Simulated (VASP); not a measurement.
Wanted: the native input for a VASP 6.6.1 run.

| Property | Result |
| --- | --- |
| Task | single point |
| Functional | PBE |
| Potentials or basis | VASP PAW PBE potentials, release 64 (Li_sv, Ga_d, O) |
| Cutoff | 520 eV |
| k mesh | 3 × 3 × 4 |
| Occupations | gaussian, width 0.1 eV |
| Spin | no spin polarisation |
| Dipole correction | no |
| Further INCAR settings | ALGO = Normal; EDIFF = 1e-06; NBANDS = 60 |

The structure of LiGa3O9 lies in POSCAR:

```
LiGa3O9
1.0
    7.4220169800      0.0000000000      0.0000000000
   -3.7110084900      6.4276552500      0.0000000000
    0.0000000000      0.0000000000      3.8091070200
Li Ga O
1 3 9
Direct
    0.0000000000      0.0000000000      0.5000000000
    0.5000000000      0.0000000000      0.0000000000
    0.5000000000      0.5000000000      0.0000000000
    0.0000000000      0.5000000000      0.0000000000
    0.5000000000      0.0000000000      0.5000000000
    0.5000000000      0.7500000000      0.0000000000
    0.5000000000      0.2500000000      0.0000000000
    0.2500000000      0.7500000000      0.0000000000
    0.7500000000      0.2500000000      0.0000000000
    0.5000000000      0.5000000000      0.5000000000
    0.2500000000      0.5000000000      0.0000000000
    0.7500000000      0.5000000000      0.0000000000
    0.0000000000      0.5000000000      0.5000000000
```

The cell was generated, and may not be a known phase.

One way to write it, as run:

INCAR

```
PREC     = Accurate       # precision mode
ENCUT    = 520            # plane-wave cutoff, eV
EDIFF    = 1E-6           # SCF threshold, eV
ISMEAR   = 0              # smearing method
SIGMA    = 0.1            # smearing width, eV
LREAL    = F              # projectors in reciprocal space
LASPH    = T              # aspherical terms in the spheres
NELM     = 80             # most SCF steps
ALGO     = Normal         # electronic algorithm
ISIF     = 2              # what is computed and relaxed
LWAVE    = F              # write WAVECAR
LCHARG   = T              # write CHGCAR
GGA      = PE             # functional
LELF     = T              # ELF
LVHAR    = T            
NBANDS   = 60             # bands
```

KPOINTS

```
regular mesh
0
Gamma
  3 3 4
```

Potentials or basis: VASP PAW PBE potentials, release 64 (Li_sv, Ga_d, O).

Run with:

```sh
$ cat potpaw_PBE.64/Li_sv/POTCAR potpaw_PBE.64/Ga_d/POTCAR potpaw_PBE.64/O/POTCAR > POTCAR
$ mpirun -np 1 vasp_std > vasp.out
```

It gave:

The largest force is 3.740 eV/Å. The band gap on the k mesh is zero (bands 48 and 49 overlap by 0.61 eV).

Caveat: the k points lie up to 0.41 Å⁻¹ apart, too coarse for converged energies and pressures of a metal; forces of over 1 eV/Å act on the atoms, so gaps and moduli don't describe the material at rest.

It took 120 s on 1 thread of Intel Xeon 8481C, with other jobs on the host, peak memory 0.32 GiB.
